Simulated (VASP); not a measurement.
# ZnC2 (I4/mmm) in VASP: a series of runs

ZnC2 is run at these levels: PBEsol; tasks: single point, relaxation of cell and atoms.

Program: VASP 6.6.1. These are calculated values, not measurements. Logs are shortened: lines on timing, memory, paths and dates and some standing lists are left out, and cuts for length are marked.

### 1 The cell of the first run

It takes space group I4/mmm (No. 139, tetragonal). Conventional cell: a = 3.532 Å, b = 3.532 Å, c = 5.058 Å, α = 90.00°, β = 90.00°, γ = 90.00°. Within 2.5 Å of Zn (site symmetry 4/mmm) lie 2 C at 1.91 Å. C (site symmetry 4mm) has 1 C at 1.24 Å within 1.7 Å.

### 2 Single point, PBEsol

INCAR reads:

```
SYSTEM = ZnC2
PREC     = Accurate       ! precision mode
ENCUT    = 520            ! plane-wave cutoff, eV
EDIFF    = 1E-7           ! SCF threshold, eV
ISMEAR   = 0              ! smearing method
SIGMA    = 0.01           ! smearing width, eV
LREAL    = .False.        ! projectors in reciprocal space
LASPH    = .True.         ! aspherical terms in the spheres
NELM     = 100            ! most SCF steps
ALGO     = Normal         ! electronic algorithm
ISIF     = 2              ! what is computed and relaxed
LWAVE    = .False.        ! write WAVECAR
LCHARG   = .True.         ! write CHGCAR
GGA      = PS             ! functional
LELF     = .True.         ! ELF
LVHAR    = .True.       
NBANDS   = 17             ! bands
```

KPOINTS reads:

```
Automatic mesh
0
Gamma
  8 8 8
  0 0 0
```

POSCAR reads:

```
ZnC2
1.0
   -1.7661819061      1.7661819061      2.5288948219
    1.7661819061     -1.7661819061      2.5288948219
    1.7661819061      1.7661819061     -2.5288948219
Zn C
1 2
Direct
    0.0000000000      0.0000000000      0.0000000000
    0.6230248282      0.6230248282      0.0000000000
    0.3769751718      0.3769751718      0.0000000000
```

Potentials or basis: VASP PAW PBE potentials, release 64 (Zn, C).

Command:

```console
cat potpaw_PBE.64/Zn/POTCAR potpaw_PBE.64/C/POTCAR > POTCAR
mpirun -np 1 vasp_std > vasp.out
```

OUTCAR:

```text
SYSTEM = ZnC2
   PREC = Accurate
   ENCUT = 520
   EDIFF = 1E-7
   ISMEAR = 0
   LREAL = .False.
   LASPH = .True.
   NELM = 100
   ISIF = 2
   GGA = PS

 ion  position               nearest neighbor table
   1  0.000  0.000  0.000-   2 1.91   3 1.91
   2  0.623  0.623  0.000-   3 1.24   1 1.91
   3  0.377  0.377  0.000-   2 1.24   1 1.91

  LATTYP: Found a body centered tetragonal cell.
 ALAT       =     3.5323638122
 C/A-ratio  =     1.4318427865

  Lattice vectors:

 A1 = (  -1.7661819061,   1.7661819061,   2.5288948219)
 A2 = (   1.7661819061,  -1.7661819061,   2.5288948219)
 A3 = (   1.7661819061,   1.7661819061,  -2.5288948219)

Analysis of symmetry for initial positions (statically):
=====================================================================
 Subroutine PRICEL returns:
 Original cell was already a primitive cell.

 Routine SETGRP: Setting up the symmetry group for a
 body centered tetragonal supercell.

 Subroutine GETGRP returns: Found 16 space group operations
 (whereof 16 operations were pure point group operations)
 out of a pool of 16 trial point group operations.

The static configuration has the point symmetry D_4h.

Analysis of symmetry for dynamics (positions and initial velocities):
=====================================================================
 Subroutine PRICEL returns:
 Original cell was already a primitive cell.

 Routine SETGRP: Setting up the symmetry group for a
 body centered tetragonal supercell.

 Subroutine GETGRP returns: Found 16 space group operations
 (whereof 16 operations were pure point group operations)
 out of a pool of 16 trial point group operations.

The dynamic configuration has the point symmetry D_4h.

 Subroutine INISYM returns: Found 16 space group operations
 (whereof 16 operations are pure point group operations),
 and found     1 'primitive' translations

----------------------------------------------------------------------------------------

                                     Primitive cell

  volume of cell :      31.5545

  direct lattice vectors                    reciprocal lattice vectors
    -1.766181906  1.766181906  2.528894822     0.000000000  0.283096548  0.197714826
     1.766181906 -1.766181906  2.528894822     0.283096548  0.000000000  0.197714826
     1.766181906  1.766181906 -2.528894822     0.283096548  0.283096548  0.000000000

  length of vectors
     3.554448772  3.554448772  3.554448772     0.345303935  0.345303935  0.400358977

  position of ions in fractional coordinates (direct lattice)
     0.000000000  0.000000000  0.000000000
     0.623024828  0.623024828  0.000000000
     0.376975172  0.376975172  0.000000000

  ion indices of the primitive-cell ions
   primitive index   ion index
                 1           1
                 2           2
                 3           3

----------------------------------------------------------------------------------------

 KPOINTS: Automatic mesh

Automatic generation of k-mesh.
 Grid dimensions read from file:
 generate k-points for:    8    8    8

 Generating k-lattice:

  Cartesian coordinates                     Fractional coordinates (reciprocal lattice)
     0.000000000  0.035387068  0.024714353     0.125000000  0.000000000  0.000000000
     0.035387068  0.000000000  0.024714353     0.000000000  0.125000000  0.000000000
     0.035387068  0.035387068  0.000000000     0.000000000  0.000000000  0.125000000

  Length of vectors
     0.043162992  0.043162992  0.050044872

  Shift w.r.t. Gamma in fractional coordinates (k-lattice)
     0.000000000  0.000000000  0.000000000

 Subroutine IBZKPT returns following result:
 ===========================================

 Found     59 irreducible k-points:

 Following reciprocal coordinates:
            Coordinates               Weight
  0.000000  0.000000  0.000000      1.000000
  0.125000  0.000000  0.000000      8.000000
  0.250000  0.000000  0.000000      8.000000
  0.375000  0.000000  0.000000      8.000000
  0.500000  0.000000  0.000000      4.000000
  0.125000  0.125000  0.000000      8.000000
[... 16 lines left out ...]
  0.250000  0.125000  0.125000     16.000000
  0.375000  0.125000  0.125000      8.000000
 [... further k-points ...]
   k-points           NKPTS =     59   k-points in BZ     NKDIM =     59   number of bands    NBANDS=     17
   number of dos      NEDOS =    301   number of ions     NIONS =      3
   total plane-waves  NPLWV =  21952
   dimension x,y,z NGX =    28 NGY =   28 NGZ =   28
   dimension x,y,z NGXF=    56 NGYF=   56 NGZF=   56
   ions per type =               1   2
   NGX,Y,Z   is equivalent  to a cutoff of  13.10, 13.10, 13.10 a.u.
   NGXF,Y,Z  is equivalent  to a cutoff of  26.19, 26.19, 26.19 a.u.
 SYSTEM =  ZnC2
   PREC   = accura    normal or accurate (medium, high low for compatibility)
   ISTART =      0    job   : 0-new  1-cont  2-samecut
   ICHARG =      2    charge: 1-file 2-atom 10-const
   ISPIN  =      1    spin polarized calculation?
   LNONCOLLINEAR =      F non collinear calculations
   LSORBIT =      F    spin-orbit coupling
   LASPH  =      T    aspherical Exc in radial PAW
   ENCUT  =  520.0 eV  38.22 Ry    6.18 a.u.   6.61  6.61  6.61*2*pi/ulx,y,z
   NELM   =    100;   NELMIN=  2; NELMDL= -5     # of ELM steps
   EDIFF  = 0.1E-06   stopping-criterion for ELM
   LREAL  =      F    real-space projection
   EDIFFG = 0.1E-05   stopping-criterion for IOM
   NSW    =      0    number of steps for IOM
   IBRION =     -1    ionic relax: 0-MD 1-quasi-New 2-CG
   NFREE  =      0    steps in history (QN), initial steepest desc. (CG)
   ISIF   =      2    stress and relaxation
   ISYM   =      2    0-nonsym 1-usesym 2-fastsym
   POTIM  = 0.5000    time-step for ionic-motion
   TEBEG  =    0.0;   TEEND  =   0.0 temperature during run
   PSTRESS=    0.0 pullay stress
   NELECT =      20.0000    total number of electrons
   NUPDOWN=      -1.0000    fix difference up-down
   EMIN   =  10.00;   EMAX   =-10.00  energy-range for DOS
   EFERMI =   0.00;   METHOD = LEGACY
   ISMEAR =     0;   SIGMA  =   0.01  broadening in eV -4-tet -1-fermi 0-gaus
   EFERMI_NEDOS =   21; number of points for ismear=-14 and -15
   IALGO  =     38    algorithm
   IMIX   =      4    mixing-type and parameters
     AMIX     =   0.40;   BMIX     =  1.00
     AMIX_MAG =   1.60;   BMIX_MAG =  1.00
  volume/ion in A,a.u.               =      10.52        70.98
  Fermi-wavevector in a.u.,A,eV,Ry     =   1.406256  2.657438 26.906270  1.977555
  Thomas-Fermi vector in A             =   2.528634
   LORBIT       =      0    0 simple, 1 ext, 2 COOP (PROOUT), +10 PAW based schemes
   GGA     = PS    functional components
   LHFCALC =     F    Hartree Fock is set to
   AEXX    =    0.0000 exact exchange contribution
   IVDW    =     0    specifies the selected vdW correction
   LEPSILON=     F    determine dielectric tensor
   LRPA    =     F    only Hartree local field effects (RPA)
 non-spin polarized calculation
 Gauss-broadening in eV      SIGMA  =   0.01
  energy-cutoff  :      520.00
  volume of cell :       31.55
 maximum number of plane-waves:       881
 NGX is ok and might be reduce to    28
   NGX = 13   NGY = 13   NGZ = 13

 number of electron      20.0000011 magnetization

 Free energy of the ion-electron system (eV)
  ---------------------------------------------------
  ext. energy  EPLUGINS =         0.00000000
  ---------------------------------------------------
  free energy    TOTEN  =       -17.58158055 eV

  energy without entropy =      -17.58158055  energy(sigma->0) =      -17.58158055

 E-fermi :   3.2705     XC(G=0): -11.4953

 val. band max:        3.1566670608   @ k =  -0.2500   0.2500   0.2500
 cond. band min:       4.8839221503   @ k =   0.5000   0.5000   0.0000
 fundamental gap:      1.7272550895
 Fermi energy:         3.2704750510

 k-point     1 :       0.0000    0.0000    0.0000
  band No.  band energies     occupation
      1     -12.2890      2.00000
      2      -4.6106      2.00000
      3      -3.3447      2.00000
      4      -3.3447      2.00000
      5      -3.1654      2.00000
      6      -3.1205      2.00000
[... 9 lines left out ...]
     16      14.3677      0.00000
     17      15.0517      0.00000

 k-point     2 :       0.1250    0.0000    0.0000
  band No.  band energies     occupation
      1     -12.1443      2.00000
      2      -4.7227      2.00000
      3      -3.3840      2.00000
      4      -3.3394      2.00000
      5      -3.1638      2.00000
      6      -3.1548      2.00000
[... 9 lines left out ...]
     16      14.6906      0.00000
     17      15.4308      0.00000

 k-point     3 :       0.2500    0.0000    0.0000
  band No.  band energies     occupation
      1     -11.7551      2.00000
      2      -5.1040      2.00000
      3      -3.5187      2.00000
      4      -3.4267      2.00000
      5      -3.1439      2.00000
      6      -3.1295      2.00000
[... 9 lines left out ...]
     16      15.0854      0.00000
     17      17.3414      0.00000

 k-point     4 :       0.3750    0.0000    0.0000
  band No.  band energies     occupation
      1     -11.2848      2.00000
      2      -5.6732      2.00000
      3      -3.7322      2.00000
      4      -3.5632      2.00000
      5      -3.0813      2.00000
      6      -3.0438      2.00000
[... 9 lines left out ...]
     16      15.8540      0.00000
     17      19.0141      0.00000
[... 343 lines left out ...]
      1     -11.4862      2.00000
      2      -5.1003      2.00000
      3      -3.6323      2.00000
      4      -3.5061      2.00000
      5      -3.0867      2.00000
      6      -3.0766      2.00000
[... 9 lines left out ...]
     16      17.5136      0.00000
     17      17.5848      0.00000

 k-point    23 :       0.2500    0.1250    0.1250
  band No.  band energies     occupation
      1     -11.1199      2.00000
      2      -5.4779      2.00000
      3      -3.7167      2.00000
      4      -3.5827      2.00000
      5      -3.0450      2.00000
      6      -2.9902      2.00000
[... 9 lines left out ...]
     16      17.8571      0.00000
     17      19.3771      0.00000

 k-point    24 :       0.3750    0.1250    0.1250
  band No.  band energies     occupation
      1     -10.9496      2.00000
      2      -5.6451      2.00000
      3      -3.7304      2.00000
      4      -3.6245      2.00000
      5      -3.0176      2.00000
      6      -2.9888      2.00000
[... 9 lines left out ...]
     16      17.9353      0.00000
     17      20.3135      0.00000

 [... further k-points ...]

------------------------ aborting loop because EDIFF is reached ----------------------------------------

  FORCE on cell =-STRESS in cart. coord.  units (eV):
  Direction    XX          YY          ZZ          XY          YZ          ZX
  --------------------------------------------------------------------------------------
  -------------------------------------------------------------------------------------
  Total        2.8007545      2.8007545      3.0700301      0.0000000      0.0000000      0.0000000
  in kB      142.2079916    142.2079916    155.8804311      0.0000000      0.0000000      0.0000000
  external PRESSURE =     146.7654715 kB  Pullay stress =       0.0000000 kB

 VOLUME and BASIS-vectors are now :
 -----------------------------------------------------------------------------
  energy-cutoff  :      520.00
  volume of cell :       31.55
      direct lattice vectors                 reciprocal lattice vectors
    -1.766181906  1.766181906  2.528894822     0.000000000  0.283096548  0.197714826
     1.766181906 -1.766181906  2.528894822     0.283096548  0.000000000  0.197714826
     1.766181906  1.766181906 -2.528894822     0.283096548  0.283096548  0.000000000

 POSITION                                       TOTAL-FORCE (eV/Angst)
 -----------------------------------------------------------------------------------
      0.00000      0.00000      0.00000        -0.000000     -0.000000     -0.000000
      0.00000      0.00000      3.15113        -0.000000     -0.000000      0.103437
      0.00000      0.00000      1.90666         0.000000      0.000000     -0.103437
 -----------------------------------------------------------------------------------
    total drift:                               -0.000000     -0.000000     -0.000000

  FREE ENERGIE OF THE ION-ELECTRON SYSTEM (eV)
  ---------------------------------------------------
  free  energy   TOTEN  =       -17.5815805457 eV

  energy  without entropy=      -17.5815805457  energy(sigma->0) =      -17.58158055
```

Run time: 25 s. Hardware: 1 thread of Intel Xeon Platinum 8488C (Sapphire Rapids), shared host; peak memory 0.17 GiB.

Results:

| Property | Result |
| --- | --- |
| Free energy | -17.5816 eV |
| Pressure | 14.7 GPa |
| Largest force | 0.103 eV/Å |
| Band gap on the k mesh | 1.73 eV, indirect (least direct gap 3.68 eV) |

Forces in eV/Å, atoms in the order of the input:
```
Zn   0.000  0.000  0.000
C    0.000  0.000  0.103
C    0.000  0.000 -0.103
```

Caveat: the PAW data sets were made with another functional, which shifts forces and pressure a little.

### 3 Relaxation of cell and atoms, PBEsol, target pressure 14 GPa, at which the enthalpy is minimised

This run uses another cell than the first one, of 13.47 Å³/atom, 1.280 times its volume.

INCAR reads:

```
  ALGO = Normal
  EDIFF = 1E-7
  EDIFFG = -0.001
  ENCUT = 600
  GGA = PS
  IBRION = 2
  ISIF = 3
  ISMEAR = 0
  LASPH = True
  LCHARG = False
  LREAL = False
  LWAVE = False
  NELM = 60
  NSW = 80
  PREC = Accurate
  PSTRESS = 140.0
  SIGMA = 0.01
```

KPOINTS reads:

```
k-points
0
Gamma
  8 8 8
```

POSCAR reads:

```
ZnC2
1.0
   -2.0045896462      2.0045896462      2.5135633658
    2.0045896462     -2.0045896462      2.5135633658
    2.0045896462      2.0045896462     -2.5135633658
Zn C
1 2
Direct
    0.0000000000      0.0000000000      0.0000000000
    0.6236181914      0.6236181914      0.0000000000
    0.3763818086      0.3763818086      0.0000000000
```

Potentials or basis: VASP PAW PBE potentials, release 64 (Zn, C).

Command:

```console
cat potpaw_PBE.64/Zn/POTCAR potpaw_PBE.64/C/POTCAR > POTCAR
mpirun -np 1 vasp_std > vasp.out
```

It took 8.3 min on 1 thread of Intel Xeon Platinum 8488C (Sapphire Rapids), shared host; peak memory 0.2 GiB.

Results (log left out):

```yaml
Free_energy: -17.5963 eV
Relaxed_volume: 10.53 Å³/atom
Relaxed_cell: a = 3.556 Å, b = 3.556 Å, c = 3.556 Å, α = 120.45°, β = 120.45°, γ = 89.22°
Space_group_after_relaxing_to_0.05_Å: I4/mmm (No. 139)
Energy_change_on_relaxing_the_enthalpy_is_what_falls: +93.5 meV/atom
Ionic_steps: 31
Pressure_after_relaxing: 14.0 GPa
Band_gap_on_the_k_mesh: 1.72 eV, indirect (least direct gap 3.66 eV)
```

The path:
```tsv
step	energy change (eV)	largest force (eV/Å)	pressure (GPa)	volume (Å³)
1	0.0000	0.0798	0.28	40.40
2	0.4769	3.7942	29.22	34.03
3	0.1566	2.1588	14.92	36.57
4	0.2216	1.6188	14.94	34.71
5	0.2292	1.7896	15.02	34.62
6	0.2111	1.4394	14.34	33.76
7	0.2724	0.7639	14.70	31.79
8	0.3160	0.6077	15.32	31.23
9	0.2937	0.7234	16.39	31.48
10	0.3018	0.0657	15.84	31.36
11	0.2830	0.0001	14.39	31.55
12	0.2779	0.0196	13.97	31.61
13	0.2775	0.0213	13.93	31.61
14	0.2775	0.0247	13.97	31.61
15	0.2775	0.0075	13.97	31.61
16	0.2777	0.0026	13.94	31.61
17	0.2782	0.0097	13.85	31.61
18	0.2785	0.0067	13.89	31.60
19	0.2789	0.0017	13.89	31.60
20	0.2796	0.0077	13.93	31.59
21	0.2793	0.0044	13.89	31.59
22	0.2794	0.0059	13.91	31.59
23	0.2795	0.0069	13.91	31.59
24	0.2797	0.0056	13.93	31.59
25	0.2802	0.0000	13.98	31.58
26	0.2804	0.0010	13.98	31.58
27	0.2808	0.0052	14.02	31.58
28	0.2806	0.0029	14.00	31.58
29	0.2805	0.0024	13.98	31.58
30	0.2806	0.0013	14.02	31.58
31	0.2806	0.0004	13.99	31.58
```

Final structure:
```cif
data_structure
_symmetry_space_group_name_H-M 'P 1'
_symmetry_Int_Tables_number 1
_cell_length_a 3.5561
_cell_length_b 3.5561
_cell_length_c 3.5561
_cell_angle_alpha 120.453
_cell_angle_beta 120.453
_cell_angle_gamma 89.217
_cell_volume 31.58
loop_
_atom_site_label
_atom_site_type_symbol
_atom_site_fract_x
_atom_site_fract_y
_atom_site_fract_z
_atom_site_occupancy
Zn1 Zn 0.00000 0.00000 0.00000 1
C1 C 0.62303 0.62303 0.00000 1
C2 C 0.37697 0.37697 0.00000 1
```

Levels at points of the mesh, in eV from the valence-band top:
```
           k point  band 7  band 8  band 9  band 10  band 11  band 12  band 13  band 14
(0.00, 0.00, 0.00)   -4.59   -3.46   -1.60    -1.60     3.71     3.71     8.14    10.55
(0.50, 0.00, 0.00)   -5.55   -3.97   -1.63    -1.01     3.21     3.66     6.81     7.58
(0.50, 0.50, 0.00)   -6.02   -5.69   -3.57    -2.67     1.72     7.13     7.65     8.98
(0.50, 0.50, 0.50)   -6.13   -4.07   -4.07    -2.20     4.14     6.66     7.39     7.39
```

Caveat: the cell is relaxed towards a set pressure, so the enthalpy falls and the energy may rise; the volume moved by over 15 % at a fixed basis, so the end points are rough; the PAW data sets were made with another functional, which shifts forces and pressure a little.
